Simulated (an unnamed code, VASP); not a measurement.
Two plane-wave programs on HgH2

```
CELL_PARAMETERS angstrom
3.56008 0.00000 0.00000
0.00000 3.56008 0.00000
0.00000 0.00000 5.43197
ATOMIC_POSITIONS crystal
Hg 0.00000 0.50000 0.70000
Hg 0.50000 0.00000 0.30000
H 0.00000 0.00000 0.00000
H 0.50000 0.50000 0.00000
H 0.00000 0.50000 0.27000
H 0.50000 0.00000 0.73000
```

Alike in both runs: task relaxation of cell and atoms; functional PBE; k mesh 6 × 6 × 4; occupations gaussian, width 0.1 eV; no spin polarisation.

|  | VASP | unnamed code |
| --- | --- | --- |
| version | VASP 6.6.1 | unnamed code |
| potentials or method | VASP PAW PBE potentials, release 64 (Hg_sv_GW, H), cutoff 500 eV | scalar-relativistic, plane waves, PAW |
| valence electrons in the cell | 44 | 44 |

```tsv
	VASP	unnamed code	unnamed code less VASP
gap on the k mesh at the Fermi level, each at its own relaxed structure (eV)	none	none	-
relaxed volume (Å³/atom)	14.23	16.58	+2.353
relaxed cell length with the largest relative difference (Å)	6.245	7.044	+0.7989
```

A gap of «none» marks a metal or a gap that the smearing closes. One of these differences is far larger than is usual between the two programs; its cause wasn't traced.

Spin-orbit coupling is off throughout. Noted on VASP's run: the volume moved by over 15 %.

How long it took:

- unnamed code: 60 s of wall time on 1 thread of an Intel Xeon Platinum 8488C (Sapphire Rapids), started by `dft run input.yaml --threads 1 --pin off --max-ram 2560MiB --backend cpu --events-out ev --progress --plain --runs-dir out`.

Each run was timed once on a shared host, so it is rough. The unnamed code's time covers its whole relaxation, of 20 steps. The unnamed code was a development build. These times show the scale of the cost.
